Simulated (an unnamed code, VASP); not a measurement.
## Two plane-wave programs on Si8N

```
CELL_PARAMETERS angstrom
7.70216 0.00000 0.00000
0.00000 6.36468 0.00000
0.00000 0.00000 22.25254
ATOMIC_POSITIONS crystal
Si 0.00000 0.93707 0.17975
Si 0.50000 0.93707 0.17975
Si 0.00000 0.56293 0.17975
Si 0.50000 0.56293 0.17975
Si 0.25000 0.43707 0.22971
Si 0.75000 0.43707 0.22971
Si 0.25000 0.06293 0.22971
Si 0.75000 0.06293 0.22971
Si 0.25000 0.93330 0.33026
Si 0.75000 0.93330 0.33026
Si 0.25000 0.56670 0.33026
Si 0.75000 0.56670 0.33026
Si 0.00000 0.42599 0.37086
Si 0.50000 0.42599 0.37086
Si 0.00000 0.07401 0.37086
Si 0.50000 0.07401 0.37086
N 0.00000 0.30572 0.46433
N 0.00000 0.54626 0.46433
```

Alike in both runs: task single point; functional PBE; k mesh 4 × 4 × 1; occupations gaussian, width 0.05 eV; no spin polarisation.

|  | VASP | unnamed code |
| --- | --- | --- |
| version | VASP 6.6.1 | unnamed code |
| potentials or method | VASP PAW PBE potentials, release 64 (Si, N) | scalar-relativistic, plane waves, PAW |
| plane-wave cutoff (eV) | 520 | 420 |
| valence electrons in the cell | 74 | 74 |

|  | VASP | unnamed code | unnamed code less VASP |
| --- | --- | --- | --- |
| gap on the k mesh at the Fermi level (eV) | none | none | - |
| rms of the force components (eV/Å) | 1.694 | 1.711 | +0.0175 |

Atom by atom the forces differ by 0.018 eV/Å (rms over components). A gap of «none» marks a metal or a gap that the smearing closes. The functional is the same, so the differences come from potentials, cutoffs and numerics.

Time and hardware:

|  | VASP | unnamed code |
| --- | --- | --- |
| wall time | not given | 52 s |
| run on | 1 core | 1 thread |
| processor | virtual AMD Turin | Arm Neoverse V2 |
| launch command | `mpirun -np 1 vasp_std > vasp.out` | `dft run input.yaml --threads 1 --pin off --max-ram 3072MiB --backend cpu --events-out ev --progress --plain --runs-dir out` |

Each time is that of a single run on a shared host, so it is rough. A run may also have computed things that aren't shown. The unnamed code was a development build. These times show the scale of the cost.
